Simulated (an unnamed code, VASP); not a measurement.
NbH in VASP and in the unnamed code

POSCAR

```
NbH
1.0
    1.8453665700     -2.3932005300      0.0000000000
    1.8453665700      2.3932005300      0.0000000000
    0.0000000000      0.0000000000      4.8042291500
Nb H
2 2
Direct
    0.7500000000      0.2500000000      0.2688388800
    0.2500000000      0.7500000000      0.7311611200
    0.1550000000      0.1550000000      0.0000000000
    0.8450000000      0.8450000000      0.0000000000
```

INCAR.step1

```
  ALGO = Normal
  EDIFF = 1E-4
  ENCUT = 520
  GGA = PE
  ISMEAR = -1
  LASPH = T
  LCHARG = F
  LREAL = F
  LWAVE = T
  NBANDS = 22
  NELM = 100
  PREC = Accurate
  SIGMA = 0.05
```

File INCAR.step2:

```
  ALGO = Normal
  EDIFF = 1E-8
  ENCUT = 520
  ISIF = 2
  ISMEAR = -1
  ISTART = 1
  LASPH = T
  LCHARG = F
  LEFG = T
  LMIXTAU = T
  LREAL = F
  LWAVE = F
  METAGGA = R2SCAN
  NBANDS = 22
  NELM = 100
  PREC = Accurate
  SIGMA = 0.05
```

Contents of KPOINTS:

```
k-points
0
Gamma
  8 8 5
```

Input for the unnamed code:

```yaml
crystal:
  lattice:
    - [1.84536657, -2.39320053, 0.0]
    - [1.84536657, 2.39320053, 0.0]
    - [0.0, 0.0, 4.80422915]
  atoms:
    - { symbol: Nb, position: [0.75, 0.25, 0.26883888] }
    - { symbol: Nb, position: [0.25, 0.75, 0.73116112] }
    - { symbol: H, position: [0.155, 0.155, 0.0] }
    - { symbol: H, position: [0.845, 0.845, 0.0] }
kpoints:
  mp_grid: { grid: [8, 8, 5] }
scf:
  occupations: { method: fermi_dirac, width: 0.05 }
hamiltonian:
  xc: r2scan
  pseudopotentials: { kind: all_electron, datasets: crystal }
output:
  forces: true
  stress: true
  eigenvalues: true
  efg: { contact_densities: true }
```

Change from the starting cell: shortest bond scaled by 0.62, crystal datasets.

Alike in both runs: task electric field gradients; functional r2SCAN; k mesh 8 × 8 × 5; occupations fermi-dirac, width 0.05 eV; no spin polarisation.

|  | VASP | unnamed code |
| --- | --- | --- |
| version | VASP 6.6.1 | unnamed code |
| potentials or method | VASP PAW PBE potentials, release 64 (Nb_sv, H), cutoff 520 eV | all-electron PAW with datasets made for the crystal, scalar-relativistic |

```csv
,VASP,unnamed code,unnamed code less VASP
pressure (GPa),-0.4,-0.1,+0.28
"traceless stress, the component that is largest in VASP (GPa)",8.67,8.69,+0.015
rms of the force components (eV/Å),1.064,1.063,-0.0016
size of Vzz on the site where it differs most (V/Å²),32.4,34.1,+1.67
```

VASP's potentials were made for PBE, not for r2SCAN. Atom by atom the forces differ by 0.002 eV/Å (rms over components). The unnamed code ran all-electron here, and VASP with PAW potentials.

How long it took:

- unnamed code: 54 s of wall time on 1 thread of an Arm Neoverse V1, started by `dft run input.yaml --threads 1 --pin off --max-ram 3072MiB --backend cpu --events-out ev --progress --plain --runs-dir out`.

Each time is that of a single run on a shared host, so it is rough. A time includes anything else that the run computed. The unnamed code was a development build.
